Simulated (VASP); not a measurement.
# BN (P4_2/mnm) in VASP: further runs

BN is run at these levels: PBEsol; tasks: single point.

Everything below comes from runs of VASP 6.6.1. Logs are shortened: lines on timing, memory, paths and dates and some standing lists are left out, and cuts for length are marked.

### Step 1. The cell of the first run

The structure is tetragonal, space group P4_2/mnm (No. 136). The conventional cell has a = 4.464 Å, b = 4.464 Å, c = 2.233 Å, α = 90.00°, β = 90.00°, γ = 90.00°. Within 1.9 Å of B (site symmetry m2m) lie 4 N at 1.42 to 1.62 Å. Within 1.9 Å of N (site symmetry m2m) lie 4 B at 1.42 to 1.62 Å.

### Step 2. Single point, PBEsol

INCAR reads:

```
PREC     = Accurate       # precision mode
ENCUT    = 520            # plane-wave cutoff, eV
EDIFF    = 1E-7           # SCF threshold, eV
ISMEAR   = 0              # smearing method
SIGMA    = 0.05           # smearing width, eV
LREAL    = False          # projectors in reciprocal space
LASPH    = True           # aspherical terms in the spheres
NELM     = 80             # most SCF steps
ALGO     = Normal         # electronic algorithm
ISIF     = 2              # what is computed and relaxed
LWAVE    = False          # write WAVECAR
LCHARG   = True           # write CHGCAR
GGA      = PS             # functional
LELF     = True           # ELF
LVHAR    = True         
NBANDS   = 26             # bands
```

KPOINTS reads:

```
regular mesh
0
Gamma
  6 6 10
```

POSCAR reads:

```
BN
1.0
    4.4642000000      0.0000000000      0.0000000000
    0.0000000000      4.4642000000      0.0000000000
    0.0000000000      0.0000000000      2.2335000000
B N
4 4
Direct
    0.1741337327      0.8258662673      0.5000000000
    0.3258662673      0.3258662673      0.0000000000
    0.6741337327      0.6741337327      0.0000000000
    0.8258662673      0.1741337327      0.5000000000
    0.8123909516      0.8123909516      0.5000000000
    0.3123909516      0.6876090484      0.0000000000
    0.6876090484      0.3123909516      0.0000000000
    0.1876090484      0.1876090484      0.5000000000
```

Potentials or basis: VASP PAW PBE potentials, release 64 (B, N).

On the command line:

```bash
cat potpaw_PBE.64/B/POTCAR potpaw_PBE.64/N/POTCAR > POTCAR
mpirun -np 1 vasp_std > vasp.out
```

OUTCAR:

```text
PREC = Accurate
   ENCUT = 520
   EDIFF = 1E-7
   ISMEAR = 0
   LREAL = False
   LASPH = True
   NELM = 80
   ISIF = 2
   GGA = PS

 ion  position               nearest neighbor table
   1  0.174  0.826  0.500-   6 1.42   6 1.42   8 1.62   5 1.62
   2  0.326  0.326  0.000-   8 1.42   8 1.42   6 1.62   7 1.62
   3  0.674  0.674  0.000-   5 1.42   5 1.42   7 1.62   6 1.62
   4  0.826  0.174  0.500-   7 1.42   7 1.42   8 1.62   5 1.62
   5  0.812  0.812  0.500-   3 1.42   3 1.42   4 1.62   1 1.62
   6  0.312  0.688  0.000-   1 1.42   1 1.42   3 1.62   2 1.62
   7  0.688  0.312  0.000-   4 1.42   4 1.42   2 1.62   3 1.62
   8  0.188  0.188  0.500-   2 1.42   2 1.42   4 1.62   1 1.62

  LATTYP: Found a simple tetragonal cell.
 ALAT       =     4.4642000000
 C/A-ratio  =     0.5003136060

  Lattice vectors:

 A1 = (   4.4642000000,   0.0000000000,   0.0000000000)
 A2 = (   0.0000000000,   4.4642000000,   0.0000000000)
 A3 = (   0.0000000000,   0.0000000000,   2.2335000000)

Analysis of symmetry for initial positions (statically):
=====================================================================
 Subroutine PRICEL returns:
 Original cell was already a primitive cell.

 Routine SETGRP: Setting up the symmetry group for a
 simple tetragonal supercell.

 Subroutine GETGRP returns: Found 16 space group operations
 (whereof  8 operations were pure point group operations)
 out of a pool of 16 trial point group operations.

The static configuration has the point symmetry D_2h.
 The point group associated with its full space group is D_4h.

Analysis of symmetry for dynamics (positions and initial velocities):
=====================================================================
 Subroutine PRICEL returns:
 Original cell was already a primitive cell.

 Routine SETGRP: Setting up the symmetry group for a
 simple tetragonal supercell.

 Subroutine GETGRP returns: Found 16 space group operations
 (whereof  8 operations were pure point group operations)
 out of a pool of 16 trial point group operations.

The dynamic configuration has the point symmetry D_2h.
 The point group associated with its full space group is D_4h.

 Subroutine INISYM returns: Found 16 space group operations
 (whereof  8 operations are pure point group operations),
 and found     1 'primitive' translations

----------------------------------------------------------------------------------------

                                     Primitive cell

  volume of cell :      44.5116

  direct lattice vectors                    reciprocal lattice vectors
     4.464200000  0.000000000  0.000000000     0.224004301  0.000000000  0.000000000
     0.000000000  4.464200000  0.000000000     0.000000000  0.224004301  0.000000000
     0.000000000  0.000000000  2.233500000     0.000000000  0.000000000  0.447727782

  length of vectors
     4.464200000  4.464200000  2.233500000     0.224004301  0.224004301  0.447727782

  position of ions in fractional coordinates (direct lattice)
     0.174133733  0.825866267  0.500000000
     0.325866267  0.325866267  0.000000000
     0.674133733  0.674133733  0.000000000
     0.825866267  0.174133733  0.500000000
     0.812390952  0.812390952  0.500000000
     0.312390952  0.687609048  0.000000000
     0.687609048  0.312390952  0.000000000
     0.187609048  0.187609048  0.500000000

  ion indices of the primitive-cell ions
   primitive index   ion index
                 1           1
                 2           2
                 3           3
                 4           4
                 5           5
                 6           6
                 7           7
                 8           8

----------------------------------------------------------------------------------------

 KPOINTS: regular mesh

Automatic generation of k-mesh.
 Grid dimensions read from file:
 generate k-points for:    6    6   10

 Generating k-lattice:

  Cartesian coordinates                     Fractional coordinates (reciprocal lattice)
     0.037334050  0.000000000  0.000000000     0.166666667  0.000000000  0.000000000
     0.000000000  0.037334050  0.000000000     0.000000000  0.166666667  0.000000000
     0.000000000  0.000000000  0.044772778     0.000000000  0.000000000  0.100000000

  Length of vectors
     0.037334050  0.037334050  0.044772778

  Shift w.r.t. Gamma in fractional coordinates (k-lattice)
     0.000000000  0.000000000  0.000000000

 Subroutine IBZKPT returns following result:
 ===========================================

 Found     60 irreducible k-points:

 Following reciprocal coordinates:
            Coordinates               Weight
  0.000000  0.000000  0.000000      1.000000
  0.166667  0.000000  0.000000      4.000000
  0.333333  0.000000  0.000000      4.000000
  0.500000  0.000000  0.000000      2.000000
  0.166667  0.166667  0.000000      4.000000
  0.333333  0.166667  0.000000      8.000000
[... 16 lines left out ...]
  0.333333  0.000000  0.200000      8.000000
  0.500000  0.000000  0.200000      4.000000
 [... further k-points ...]
   k-points           NKPTS =     60   k-points in BZ     NKDIM =     60   number of bands    NBANDS=     26
   number of dos      NEDOS =    301   number of ions     NIONS =      8
   total plane-waves  NPLWV =  23328
   dimension x,y,z NGX =    36 NGY =   36 NGZ =   18
   dimension x,y,z NGXF=    72 NGYF=   72 NGZF=   36
   ions per type =               4   4
   NGX,Y,Z   is equivalent  to a cutoff of  13.41, 13.41, 13.40 a.u.
   NGXF,Y,Z  is equivalent  to a cutoff of  26.81, 26.81, 26.80 a.u.
 SYSTEM =  unknown system
   PREC   = accura    normal or accurate (medium, high low for compatibility)
   ISTART =      0    job   : 0-new  1-cont  2-samecut
   ICHARG =      2    charge: 1-file 2-atom 10-const
   ISPIN  =      1    spin polarized calculation?
   LNONCOLLINEAR =      F non collinear calculations
   LSORBIT =      F    spin-orbit coupling
   LASPH  =      T    aspherical Exc in radial PAW
   ENCUT  =  520.0 eV  38.22 Ry    6.18 a.u.   8.30  8.30  4.15*2*pi/ulx,y,z
   NELM   =     80;   NELMIN=  2; NELMDL= -5     # of ELM steps
   EDIFF  = 0.1E-06   stopping-criterion for ELM
   LREAL  =      F    real-space projection
   EDIFFG = 0.1E-05   stopping-criterion for IOM
   NSW    =      0    number of steps for IOM
   IBRION =     -1    ionic relax: 0-MD 1-quasi-New 2-CG
   NFREE  =      0    steps in history (QN), initial steepest desc. (CG)
   ISIF   =      2    stress and relaxation
   ISYM   =      2    0-nonsym 1-usesym 2-fastsym
   POTIM  = 0.5000    time-step for ionic-motion
   TEBEG  =    0.0;   TEEND  =   0.0 temperature during run
   PSTRESS=    0.0 pullay stress
   NELECT =      32.0000    total number of electrons
   NUPDOWN=      -1.0000    fix difference up-down
   EMIN   =  10.00;   EMAX   =-10.00  energy-range for DOS
   EFERMI =   0.00;   METHOD = LEGACY
   ISMEAR =     0;   SIGMA  =   0.05  broadening in eV -4-tet -1-fermi 0-gaus
   EFERMI_NEDOS =   21; number of points for ismear=-14 and -15
   IALGO  =     38    algorithm
   IMIX   =      4    mixing-type and parameters
     AMIX     =   0.40;   BMIX     =  1.00
     AMIX_MAG =   1.60;   BMIX_MAG =  1.00
  volume/ion in A,a.u.               =       5.56        37.55
  Fermi-wavevector in a.u.,A,eV,Ry     =   1.466562  2.771400 29.263464  2.150804
  Thomas-Fermi vector in A             =   2.582285
   LORBIT       =      0    0 simple, 1 ext, 2 COOP (PROOUT), +10 PAW based schemes
   GGA     = PS    functional components
   LHFCALC =     F    Hartree Fock is set to
   AEXX    =    0.0000 exact exchange contribution
   IVDW    =     0    specifies the selected vdW correction
   LEPSILON=     F    determine dielectric tensor
   LRPA    =     F    only Hartree local field effects (RPA)
 non-spin polarized calculation
 Gauss-broadening in eV      SIGMA  =   0.05
  energy-cutoff  :      520.00
  volume of cell :       44.51
 maximum number of plane-waves:      1220
 NGX is ok and might be reduce to    36

 number of electron      31.9999997 magnetization

 Free energy of the ion-electron system (eV)
  ---------------------------------------------------
  ext. energy  EPLUGINS =         0.00000000
  ---------------------------------------------------
  free energy    TOTEN  =       -69.59591040 eV

  energy without entropy =      -69.59591040  energy(sigma->0) =      -69.59591040

 E-fermi :   8.9159     XC(G=0): -13.1798

 val. band max:        8.6689686264   @ k =   0.0000   0.0000   0.0000
 cond. band min:      12.3858037699   @ k =   0.0000   0.0000   0.3000
 fundamental gap:      3.7168351435
 Fermi energy:         8.9158831134

 k-point     1 :       0.0000    0.0000    0.0000
  band No.  band energies     occupation
      1     -13.2109      2.00000
      2      -9.4656      2.00000
      3      -9.4656      2.00000
      4      -8.6961      2.00000
      5      -3.5738      2.00000
      6      -2.3183      2.00000
[... 18 lines left out ...]
     25      22.5293      0.00000
     26      22.9691      0.00000

 k-point     2 :       0.1667    0.0000    0.0000
  band No.  band energies     occupation
      1     -13.0701      2.00000
      2     -10.1198      2.00000
      3      -9.3678      2.00000
      4      -8.4061      2.00000
      5      -3.6176      2.00000
      6      -1.9059      2.00000
[... 18 lines left out ...]
     25      22.5474      0.00000
     26      23.2089      0.00000

 k-point     3 :       0.3333    0.0000    0.0000
  band No.  band energies     occupation
      1     -12.6531      2.00000
      2     -11.0989      2.00000
      3      -9.0933      2.00000
      4      -8.3954      2.00000
      5      -3.4939      2.00000
      6      -2.0871      2.00000
[... 572 lines left out ...]
 k-point    23 :       0.3333    0.0000    0.2000
  band No.  band energies     occupation
      1     -11.8141      2.00000
      2     -10.3028      2.00000
      3      -8.3972      2.00000
      4      -7.7385      2.00000
      5      -2.8510      2.00000
      6      -1.3943      2.00000
[... 18 lines left out ...]
     25      22.3234      0.00000
     26      23.1743      0.00000

 k-point    24 :       0.5000    0.0000    0.2000
  band No.  band energies     occupation
      1     -11.1580      2.00000
      2     -11.1580      2.00000
      3      -8.0398      2.00000
      4      -8.0398      2.00000
      5      -2.2663      2.00000
      6      -2.2663      2.00000
[... 18 lines left out ...]
     25      22.8152      0.00000
     26      22.8152      0.00000

 [... further k-points ...]

------------------------ aborting loop because EDIFF is reached ----------------------------------------

  FORCE on cell =-STRESS in cart. coord.  units (eV):
  Direction    XX          YY          ZZ          XY          YZ          ZX
  --------------------------------------------------------------------------------------
  -------------------------------------------------------------------------------------
  Total        0.2623635      0.2623635     47.9675741      0.0000000      0.0000000      0.0000000
  in kB        9.4436690      9.4436690   1726.5735921      0.0000000      0.0000000      0.0000000
  external PRESSURE =     581.8203100 kB  Pullay stress =       0.0000000 kB

 VOLUME and BASIS-vectors are now :
 -----------------------------------------------------------------------------
  energy-cutoff  :      520.00
  volume of cell :       44.51
      direct lattice vectors                 reciprocal lattice vectors
     4.464200000  0.000000000  0.000000000     0.224004301  0.000000000  0.000000000
     0.000000000  4.464200000  0.000000000     0.000000000  0.224004301  0.000000000
     0.000000000  0.000000000  2.233500000     0.000000000  0.000000000  0.447727782

 POSITION                                       TOTAL-FORCE (eV/Angst)
 -----------------------------------------------------------------------------------
      0.77737      3.68683      1.11675        -0.943151      0.943151     -0.000000
      1.45473      1.45473      0.00000         0.943151      0.943151     -0.000000
      3.00947      3.00947      0.00000        -0.943151     -0.943151      0.000000
      3.68683      0.77737      1.11675         0.943151     -0.943151      0.000000
      3.62668      3.62668      1.11675         1.328295      1.328295      0.000000
      1.39458      3.06962      0.00000         1.328295     -1.328295     -0.000000
      3.06962      1.39458      0.00000        -1.328295      1.328295      0.000000
      0.83752      0.83752      1.11675        -1.328295     -1.328295     -0.000000
 -----------------------------------------------------------------------------------
    total drift:                                0.000000      0.000000      0.000000

  FREE ENERGIE OF THE ION-ELECTRON SYSTEM (eV)
  ---------------------------------------------------
  free  energy   TOTEN  =       -69.5959103977 eV

  energy  without entropy=      -69.5959103977  energy(sigma->0) =      -69.59591040
```

Run time: 96 s. Hardware: 1 thread of Intel Xeon Platinum 8375C at 2.90GHz (Ice Lake), shared host; peak memory 0.18 GiB.

Results:

* Free energy: -69.5959 eV
* Pressure: 58.2 GPa
* Largest force: 1.878 eV/Å
* Band gap on the k mesh: 3.72 eV (least direct gap 5.19 eV)

Forces in eV/Å, atoms in the order of the input:
```
B   -0.943  0.943  0.000
B    0.943  0.943  0.000
B   -0.943 -0.943  0.000
B    0.943 -0.943  0.000
N    1.328  1.328  0.000
N    1.328 -1.328  0.000
N   -1.328  1.328  0.000
N   -1.328 -1.328  0.000
```

Levels at points of the mesh, in eV from the valence-band top:
| k point | band 12 | band 13 | band 14 | band 15 | band 16 | band 17 | band 18 | band 19 | band 20 | band 21 |
| --- | --- | --- | --- | --- | --- | --- | --- | --- | --- | --- |
| (0.00, 0.00, 0.00) | -1.53 | -1.19 | -1.19 | -0.58 | 0.00 | 6.10 | 6.10 | 6.95 | 7.44 | 8.35 |
| (0.50, 0.00, 0.00) | -2.69 | -2.32 | -2.32 | -0.81 | -0.81 | 6.09 | 6.09 | 8.12 | 8.12 | 11.10 |
| (0.50, 0.50, 0.00) | -4.75 | -2.07 | -2.07 | -1.63 | -1.63 | 6.34 | 6.34 | 9.88 | 9.88 | 11.35 |
| (0.00, 0.00, 0.50) | -5.44 | -5.25 | -5.25 | -3.91 | -3.91 | 5.61 | 5.61 | 9.46 | 9.46 | 10.61 |
| (0.50, 0.00, 0.50) | -5.38 | -4.07 | -4.07 | -3.44 | -3.44 | 6.25 | 6.25 | 7.92 | 7.92 | 8.39 |
| (0.50, 0.50, 0.50) | -4.86 | -3.45 | -3.45 | -3.40 | -3.40 | 5.72 | 5.72 | 6.11 | 6.11 | 7.42 |

Caveat: the stress differs along the axes, from 1 to 173 GPa; the PAW data sets were made with another functional, which shifts forces and pressure a little.

### Step 3. Single point, PBEsol

This run uses another cell than the first one, of 5.58 Å³/atom.

INCAR reads:

```
ALGO = Normal ; EDIFF = 1E-6
ENCUT = 520 ; GGA = PS
ISIF = 2 ; ISMEAR = 0
LASPH = T ; LCHARG = F
LREAL = F ; LWAVE = F
NBANDS = 26 ; NELM = 80
PREC = Accurate ; SIGMA = 0.05
```

KPOINTS reads:

```
k-points
0
Gamma
  6 6 10
```

Edit POSCAR of step 2 so:

```diff
@@ -2,5 +2,5 @@
 1.0
-    4.4642000000      0.0000000000      0.0000000000
-    0.0000000000      4.4642000000      0.0000000000
-    0.0000000000      0.0000000000      2.2335000000
+    4.3982250342      0.0000000000      0.0000000000
+    0.0000000000      4.3982250342      0.0000000000
+    0.0000000000      0.0000000000      2.3096000000
 B N
```

Potentials or basis: VASP PAW PBE potentials, release 64 (B, N).

On the command line:

```bash
cat potpaw_PBE.64/B/POTCAR potpaw_PBE.64/N/POTCAR > POTCAR
mpirun -np 1 vasp_std > vasp.out
```

Run time: 85 s. Hardware: 1 thread of Intel Xeon Platinum 8375C at 2.90GHz (Ice Lake), shared host; peak memory 0.18 GiB.

The run converged. Its results:

- Free energy: -70.9201 eV
- Pressure: 49.4 GPa
- Largest force: 1.221 eV/Å
- Band gap on the k mesh: 4.23 eV (least direct gap 5.78 eV)

Forces on the atoms (eV/Å):
```
B   -0.642  0.642  0.000
B    0.642  0.642  0.000
B   -0.642 -0.642  0.000
B    0.642 -0.642  0.000
N    0.864  0.864  0.000
N    0.864 -0.864  0.000
N   -0.864  0.864  0.000
N   -0.864 -0.864  0.000
```

Stress tensor (GPa, compression positive):
```
 12.29   0.00   0.00
  0.00  12.29   0.00
  0.00   0.00 123.70
```

Levels at points of the mesh, in eV from the valence-band top:
```
           k point  band 13  band 14  band 15  band 16  band 17  band 18  band 19  band 20
(0.00, 0.00, 0.00)    -0.50    -0.50    -0.16     0.00     7.34     7.34     8.17     8.18
(0.50, 0.00, 0.00)    -1.71    -1.71    -0.91    -0.91     7.33     7.33     8.77     8.77
(0.50, 0.50, 0.00)    -2.35    -2.35    -1.84    -1.84     7.16     7.16    10.08    10.08
(0.00, 0.00, 0.50)    -4.96    -4.96    -3.64    -3.64     6.13     6.13    10.13    10.13
(0.50, 0.00, 0.50)    -3.85    -3.85    -2.93    -2.93     6.76     6.76     8.53     8.53
(0.50, 0.50, 0.50)    -3.16    -3.16    -3.03    -3.03     6.17     6.17     6.80     6.80
```

Caveat: the stress differs along the axes, from 12 to 124 GPa; the PAW data sets were made with another functional, which shifts forces and pressure a little.
